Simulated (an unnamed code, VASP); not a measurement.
# Si2Ni in VASP and in the unnamed code

```
Si Ni
1.0
     0.00000    2.51916    2.51916
     2.72341   -0.20426    2.72341
     2.72341    2.72341   -0.20426
Si Ni
2 1
Direct
  0.25000 0.25000 0.25000
  0.75000 0.75000 0.75000
  0.00000 0.00000 0.00000
```

Change from the starting cell: strain -0.1500 x Voigt [0, 0, 0, 1, 0, 0], atoms carried along.

Alike in both runs: task single point; functional PBE; k mesh 16 × 16 × 16; occupations gaussian, width 0.15 eV; no spin polarisation.

|  | VASP | unnamed code |
| --- | --- | --- |
| version | VASP 6.6.1 | unnamed code |
| potentials or method | VASP PAW PBE potentials, release 64 (Si, Ni) | scalar-relativistic, plane waves, PAW |
| plane-wave cutoff (eV) | 520 | 420 |
| valence electrons in the cell | 18 | 26 |

```csv
,VASP,unnamed code,unnamed code less VASP
gap on the k mesh at the Fermi level (eV),none,none,-
pressure (GPa),3.7,3.8,+0.07
"traceless stress, the component that is largest in VASP (GPa)",15.91,15.95,+0.043
rms of the force components (eV/Å),0.567,0.567,-0.0001
```

Atom by atom the forces differ by 0.000 eV/Å (rms over components). A gap of «none» marks a metal or a gap that the smearing closes. With one functional, cell and mesh, what is left measures potentials, basis and numerics. VASP's potentials hold 18 valence electrons a cell and the unnamed code's 26, so a difference there can come from the potentials and not from the codes.

How long it took:

|  | VASP | unnamed code |
| --- | --- | --- |
| wall time | not given | 18 s |
| run on | 1 core | 1 thread |
| processor | Intel Xeon 8259CL | Intel Xeon Platinum 8488C (Sapphire Rapids) |
| launch command | `mpirun -np 1 vasp_std > vasp.out` | `dft run input.yaml --threads 1 --pin off --max-ram 2560MiB --backend cpu --events-out ev --progress --plain --runs-dir out` |

Each run was timed once on a host shared with other jobs, which can slow it. A time includes anything else that the run computed. The unnamed code was a development build. These times show the scale of the cost.
